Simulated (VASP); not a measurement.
Set up this calculation in VASP 6.6.1, as the native input.

* Task: single point
* Functional: PBEsol
* Potentials or basis: VASP PAW PBE potentials, release 64 (Bi_d)
* Cutoff: 500 eV
* k mesh: 11 × 11 × 11
* Occupations: fermi-dirac, width 0.1 eV
* Spin: no spin polarisation
* Dipole correction: no
* Further INCAR settings: ALGO = Normal; EDIFF = 1e-06; NBANDS = 14

The structure of Bi lies in POSCAR:

```
Bi
1.0
   -1.9594876911      1.9594876911      1.9594876911
    1.9594876911     -1.9594876911      1.9594876911
    1.9594876911      1.9594876911     -1.9594876911
Bi
1
Direct
    0.0000000000      0.0000000000      0.0000000000
```

This isn't the form of Bi at room conditions, which is rhombohedral.

These files were run (other wordings do the same):

INCAR

```
SYSTEM = Bi
PREC     = Accurate       ! precision mode
ENCUT    = 500            ! plane-wave cutoff, eV
EDIFF    = 1E-6           ! SCF threshold, eV
ISMEAR   = -1             ! smearing method
SIGMA    = 0.1            ! smearing width, eV
LREAL    = .False.        ! projectors in reciprocal space
LASPH    = .True.         ! aspherical terms in the spheres
NELM     = 120            ! most SCF steps
ALGO     = Normal         ! electronic algorithm
ISIF     = 2              ! what is computed and relaxed
LWAVE    = .False.        ! write WAVECAR
LCHARG   = .False.        ! write CHGCAR
GGA      = PS             ! functional
NBANDS   = 14             ! bands
GGA_COMPAT= .False.
```

KPOINTS

```
regular mesh
0
Gamma
  11 11 11
  0 0 0
```

Potentials or basis: VASP PAW PBE potentials, release 64 (Bi_d).

Run with:

```sh
$ cat potpaw_PBE.64/Bi_d/POTCAR > POTCAR
$ mpirun -np 1 vasp_std > vasp.out
```

Results of the run:

```yaml
Pressure: -0.1 GPa
Band_gap_on_the_k_mesh: zero (an odd number of electrons rules out a gap without spin polarisation)
```

Caveat: the PAW data sets were made with another functional, which shifts forces and pressure a little; spin-orbit coupling is left out, which moves the levels of the heavy elements.

Wall time 43 s on 1 thread of Intel Xeon 8481C, on a shared host, peak memory 0.16 GiB.
